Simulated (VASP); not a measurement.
A run of VASP 6.6.1 is set up as follows.

INCAR

```
SYSTEM = Si7Ni17
ALGO     = Normal         ! electronic algorithm
EDIFF    = 1E-6           ! SCF threshold, eV
ENCUT    = 520            ! plane-wave cutoff, eV
GGA      = PE             ! functional
GGA_COMPAT= .False.      
ISIF     = 2              ! what is computed and relaxed
ISMEAR   = -1             ! smearing method
ISYM     = 0            
LASPH    = .True.         ! aspherical terms in the spheres
LCHARG   = .False.        ! write CHGCAR
LREAL    = .False.        ! projectors in reciprocal space
LWAVE    = .False.        ! write WAVECAR
NBANDS   = 117            ! bands
NELM     = 120            ! most SCF steps
PREC     = Accurate       ! precision mode
SIGMA    = 0.0862         ! smearing width, eV
```

File KPOINTS:

```
Automatic mesh
0
Gamma
  1 1 1
  0.25 0.25 0.25
```

The input POSCAR:

```
Si7Ni17
1.0
    6.8915930000      0.0729910000      0.3519140000
    0.0729910000      6.4630490000     -0.2413100000
    0.3519140000     -0.2413100000      6.7564740000
Ni Si
17 7
Direct
    0.7469741178      0.4021274866      0.1132569642
    0.4007582985      0.0466230454      0.4105373825
    0.3259093334      0.7203446164      0.7704861000
    0.0905169903      0.4499037007      0.2107811065
    0.6162729877      0.7221234255      0.5218203329
    0.4478671798      0.4810377852      0.2470724371
    0.7225487622      0.8121271362      0.1481954011
    0.1770902701      0.1277937212      0.1593347888
    0.3920204131      0.3737655346      0.8934976867
    0.2407580273      0.3771170064      0.5733034693
    0.0914668846      0.7874933606      0.1100511222
    0.8342831246      0.2438493561      0.7258774883
    0.5213525759      0.0784851914      0.0541738178
    0.5689000856      0.3835618950      0.5729058406
    0.9617059375      0.7793048723      0.7156829547
    0.7934892157      0.1042768640      0.3514154108
    0.1840619681      0.0407208438      0.8036951468
    0.2559377763      0.7315058129      0.4043308064
    0.8680227742      0.5265615082      0.4069689591
    0.6285420836      0.6121949369      0.8452521243
    0.8989785797      0.0887070870      1.0093224305
    0.0708766644      0.0932808447      0.5130662991
    0.0843570097      0.5107797253      0.8913583983
    0.5469243974      0.0512275970      0.7204302687
```

Potentials or basis: VASP PAW PBE potentials, release 64 (Ni, Si).

The run is started by

```console
$ cat potpaw_PBE.64/Ni/POTCAR potpaw_PBE.64/Si/POTCAR > POTCAR
$ mpirun -np 1 vasp_std > vasp.out
```

**Question.** Predict the pressure.

**Answer.** -3.5 GPa.

**Question.** Predict the largest force.

**Answer.** 3.662 eV/Å.

Stress tensor (GPa, compression positive):
```
-2.70 -4.71 -1.98
-4.71 -0.33  1.18
-1.98  1.18 -7.40
```

Caveat: the k points lie up to 0.97 Å⁻¹ apart, too coarse for converged energies, forces and pressures; the atoms stand as in a frame of molecular dynamics. Spin polarisation is off, so any magnetic state and its effect on volume and gap are missing.

Run time: the PBE single point behind this (24 atoms in its input) took 4.4 min of wall time on one MPI rank of Intel Xeon 8481C. The host was shared, so the time is rough.
